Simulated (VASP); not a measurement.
Wanted: the native input for a VASP 6.6.1 run.

```
Task                   : single point
Functional             : PBEsol
Potentials or basis    : VASP PAW PBE potentials, release 64 (Al, Ga_d, As)
Cutoff                 : 500 eV
k mesh                 : 12 × 12 × 12
Occupations            : gaussian, width 0.05 eV
Spin                   : no spin polarisation
Dipole correction      : no
Further INCAR settings : ALGO = Normal; EDIFF = 1e-06; NBANDS = 21
```

The structure of AlGaAs2 lies in POSCAR:

```
AlGaAs2
1.0
    2.0056614335      1.1579691685      6.5458783057
   -2.0056614335      1.1579691685      6.5458783057
    0.0000000000     -2.3159383371      6.5458783057
Al Ga As
1 1 2
Direct
    1.0099434058      1.0099434058      1.0099434058
    0.5000419600      0.5000419600      0.5000419600
    0.1224921750      0.1224921750      0.1224921750
    0.6240341925      0.6240341925      0.6240341925
```

This cell differs from its parent crystal: atoms displaced along a vibrational mode.

One way to write it, as run:

INCAR

```
SYSTEM = AlGaAs2
  ALGO = Normal
  EDIFF = 1E-6
  ENCUT = 500
  GGA = PS
  GGA_COMPAT = .FALSE.
  ISIF = 2
  ISMEAR = 0
  LASPH = .TRUE.
  LCHARG = .FALSE.
  LREAL = .FALSE.
  LWAVE = .FALSE.
  NBANDS = 21
  NELM = 120
  PREC = Accurate
  SIGMA = 0.05
```

KPOINTS

```
k-points
0
G
  12 12 12
  0 0 0
```

Potentials or basis: VASP PAW PBE potentials, release 64 (Al, Ga_d, As).

The run is started by

```console
$ cat potpaw_PBE.64/Al/POTCAR potpaw_PBE.64/Ga_d/POTCAR potpaw_PBE.64/As/POTCAR > POTCAR
$ mpirun -np 1 vasp_std > vasp.out
```

It gave:

```json
{"Pressure": "1.3 GPa", "Largest force": "3.751 eV/Å", "Band gap on the k mesh": "0.38 eV"}
```

Caveat: the cell differs from its parent crystal (atoms displaced along a vibrational mode); the stress differs along the axes, from -2 to 7 GPa; semilocal functionals underestimate gaps, and a narrow one can read as zero; the PAW data sets were made with another functional, which shifts forces and pressure a little.

Wall time 21 min on 1 thread of Oxide Virtual Turin-like Processor, with other jobs on the host, peak memory 0.62 GiB.
